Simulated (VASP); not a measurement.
BN:

```
B N
1.0
     2.54000    0.00000    0.00000
    -1.27000    2.19970    0.00000
     0.00000    0.00000    4.20000
B N
2 2
Direct
  0.33333 0.66667 0.00000
  0.66667 0.33333 0.50000
  0.33333 0.66667 0.37700
  0.66667 0.33333 0.87700
```

* Program: VASP 6.6.1
* Task: relaxation of cell and atoms
* Functional: LDA
* Potentials or basis: VASP PAW LDA potentials, release 64 (B, N)
* Cutoff: 600 eV
* k mesh: 12 × 12 × 6
* Occupations: gaussian, width 0.02 eV
* Spin: no spin polarisation

At the start: pressure -6.7 GPa; volume 5.87 Å³/atom.

How do energy, volume and symmetry change on relaxing?

Over 6 steps the energy falls by 2.8 meV/atom and the volume is 5.76 Å³/atom (-1.7 %); space group P6_3mc (No. 186, to 0.1 Å) before and after.

The path:
| step | energy change (eV) | largest force (eV/Å) | pressure (GPa) | volume (Å³) |
| --- | --- | --- | --- | --- |
| 1 | 0.0000 | 0.2384 | -6.66 | 23.47 |
| 2 | 0.0016 | 0.3017 | 7.40 | 22.65 |
| 3 | -0.0112 | 0.0047 | -0.08 | 23.06 |
| 4 | -0.0112 | 0.0100 | 0.05 | 23.06 |
| 5 | -0.0112 | 0.0125 | -0.04 | 23.06 |
| 6 | -0.0112 | 0.0017 | 0.01 | 23.06 |

Final structure:
```
B N
1.0
     2.52470    0.00000    0.00000
    -1.26235    2.18646    0.00000
     0.00000    0.00000    4.17731
B N
2 2
Direct
  0.33333 0.66667 0.00129
  0.66667 0.33333 0.50129
  0.33333 0.66667 0.37571
  0.66667 0.33333 0.87571
```

The LDA cell relaxation behind this (4 atoms in its input) took 58 s of wall time on one MPI rank of Intel Xeon 8481C. Command: `mpirun -np 1 vasp_std > vasp.out`. The host was shared, so the time is rough.
